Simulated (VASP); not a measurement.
The system is Ca2TeSe.

```
Se Te Ca
1.0
     2.17460    1.25551    7.12899
    -2.17460    1.25551    7.12899
     0.00000   -2.51102    7.12899
Se Te Ca
1 1 2
Cartesian
  2.1746 1.2555 7.1290
  0.0000 0.0000 10.6935
  0.0000 0.0000 5.4619
  0.0000 0.0000 15.9251
```

Base run:

| Item | Value |
| --- | --- |
| Program | VASP 6.6.1 |
| Functional | r2SCAN |
| Potentials or basis | VASP PAW PBE potentials, release 64 (Se, Te, Ca_sv) |
| Cutoff | 520 eV |
| k mesh | 8 × 8 × 8 |
| Occupations | gaussian, width 0.01 eV |
| Spin | no spin polarisation |

Its results: band gap on the k mesh 1.95 eV (least direct gap 2.85 eV); pressure 0.2 GPa; largest force 0.009 eV/Å.

Problem. The run is repeated on the same cell with these changes: functional from r2SCAN to PBE; further incar settings from ALGO = Normal; EDIFF = 1e-06; NBANDS = 24 to ALGO = Normal; EDIFF = 1e-07; NBANDS = 24. What comes out?

Solution. Band gap on the k mesh 1.54 eV (least direct gap 2.43 eV); pressure 0.5 GPa; largest force 0.009 eV/Å.

Caveats: spin-orbit coupling is left out, which moves the levels of the heavy elements; the PAW data sets were made with another functional, which shifts forces and pressure a little (at least some runs).

A k mesh can miss the band edges.

Wall time of the runs with 4 atoms in the input: PBE single point, 4.7 min; r2SCAN single point, 16 min. They ran on one MPI rank of Intel Xeon 6975P-C (Granite Rapids). Launch command: `mpirun -np 1 vasp_std > vasp.out`. The times give a sense of scale, and aren't a controlled comparison. The hosts were shared with other jobs, which can slow a run.
